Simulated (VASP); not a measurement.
Write the native input for VASP 6.6.1 that does the following.

```
Task                   : single point
Functional             : PBEsol
Potentials or basis    : VASP PAW PBE potentials, release 64 (C)
Cutoff                 : 520 eV
k mesh                 : 11 × 7 × 3
Occupations            : gaussian, width 0.05 eV
Spin                   : no spin polarisation
Dipole correction      : no
Further INCAR settings : ALGO = Normal; EDIFF = 1e-07; NBANDS = 31
```

The structure of C lies in POSCAR:

```
C
1.0
   -2.1294220588     -1.2294315772      0.0088643343
    1.3950280734      0.0000000000     -3.6324024213
    4.5036421127     -9.4256420917      1.1901173603
C
10
Direct
    0.7888674466      0.1221826948      0.0666694635
    0.2555341133      0.1888493615      0.2666694635
   -0.2777992201      0.2555160281      0.4666694635
    0.1888674466      0.3221826948      0.6666694635
   -0.3444658867      0.3888493615      0.8666694635
    0.1444658867     -0.5888493615      0.9333305365
    0.2777992201      0.1444839719      0.1333305365
    0.7444658867      0.2111506385      0.3333305365
    0.2111325534      0.2778173052      0.5333305365
   -0.3222007799      0.3444839719      0.7333305365
```

This cell differs from its parent crystal: the part above a cut slid along it.

One way to write it, as run:

INCAR

```
SYSTEM = C
  PREC = Accurate
  ENCUT = 520
  EDIFF = 1E-7
  ISMEAR = 0
  SIGMA = 0.05
  LREAL = .FALSE.
  LASPH = .TRUE.
  NELM = 80
  ALGO = Normal
  ISIF = 2
  LWAVE = .FALSE.
  LCHARG = .FALSE.
  GGA = PS
  NBANDS = 31
```

KPOINTS

```
regular mesh
0
G
  11 7 3
  0 0 0
```

Potentials or basis: VASP PAW PBE potentials, release 64 (C).

Launch:

```bash
$ cat potpaw_PBE.64/C/POTCAR > POTCAR
$ mpirun -np 1 vasp_std > vasp.out
```

It gave:

| Property | Result |
| --- | --- |
| Pressure | -1.2 GPa |
| Largest force | 5.946 eV/Å |

Caveat: the cell differs from its parent crystal (the part above a cut slid along it); the stress differs along the axes, from -7 to 9 GPa; this functional lacks dispersion, which binds layers or chains, so the pressure and a relaxed spacing across them are unreliable; the PAW data sets were made with another functional, which shifts forces and pressure a little.

It took 2.5 min on 1 thread of Intel(R) Xeon(R) 6975P-C (Granite Rapids) (shared host), peak memory 0.33 GiB.
